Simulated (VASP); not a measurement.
Write the native input for VASP 6.6.1 that does the following.

* Task: single point
* Functional: PBEsol
* Potentials or basis: VASP PAW PBE potentials, release 64 (B, Ga_d, As)
* Cutoff: 500 eV
* k mesh: 6 × 6 × 4
* Occupations: gaussian, width 0.1 eV
* Spin: no spin polarisation
* Dipole correction: no
* Further INCAR settings: ALGO = Normal; EDIFF = 1e-06; NBANDS = 41

The structure of Ga3BAs4 lies in POSCAR:

```
Ga3BAs4
1.0
   -2.7089570169      2.7089570169      0.0000000000
   -2.7129208108     -5.4218778277      2.7354100307
    2.7111237005      2.7111237005      5.4693925243
B Ga As
1 3 4
Direct
    0.0010248657      0.0020497314      0.0043852015
    0.7463230847      0.4926461694      0.2370580391
    0.5005147477      0.0010294953      0.4984135099
    0.2536269741      0.5072539482      0.7638588479
    0.1661854587      0.3323709173      0.0566195387
    0.9404331173      0.8808662347      0.2800106647
    0.6939561732      0.3879123465      0.5642238335
    0.4479355786      0.8958711572      0.8454303648
```

One way to write it, as run:

INCAR

```
ALGO     = Normal         # electronic algorithm
EDIFF    = 1E-6           # SCF threshold, eV
ENCUT    = 500            # plane-wave cutoff, eV
GGA      = PS             # functional
GGA_COMPAT= F            
ISIF     = 2              # what is computed and relaxed
ISMEAR   = 0              # smearing method
LASPH    = T              # aspherical terms in the spheres
LCHARG   = F              # write CHGCAR
LREAL    = F              # projectors in reciprocal space
LWAVE    = F              # write WAVECAR
NBANDS   = 41             # bands
NELM     = 120            # most SCF steps
PREC     = Accurate       # precision mode
SIGMA    = 0.1            # smearing width, eV
```

KPOINTS

```
k-points
0
Gamma
  6 6 4
```

Potentials or basis: VASP PAW PBE potentials, release 64 (B, Ga_d, As).

Run with:

```console
$ cat potpaw_PBE.64/B/POTCAR potpaw_PBE.64/Ga_d/POTCAR potpaw_PBE.64/As/POTCAR > POTCAR
$ mpirun -np 1 vasp_std > vasp.out
```

It gave:

```yaml
Pressure: 0.4 GPa
Largest_force: 0.060 eV/Å
Band_gap_on_the_k_mesh: 0.38 eV
```

Caveat: semilocal functionals underestimate gaps, and a narrow one can read as zero; the PAW data sets were made with another functional, which shifts forces and pressure a little.

It took 7.3 min on 1 thread of Oxide Virtual Turin-like Processor, with other jobs on the host, peak memory 0.36 GiB.
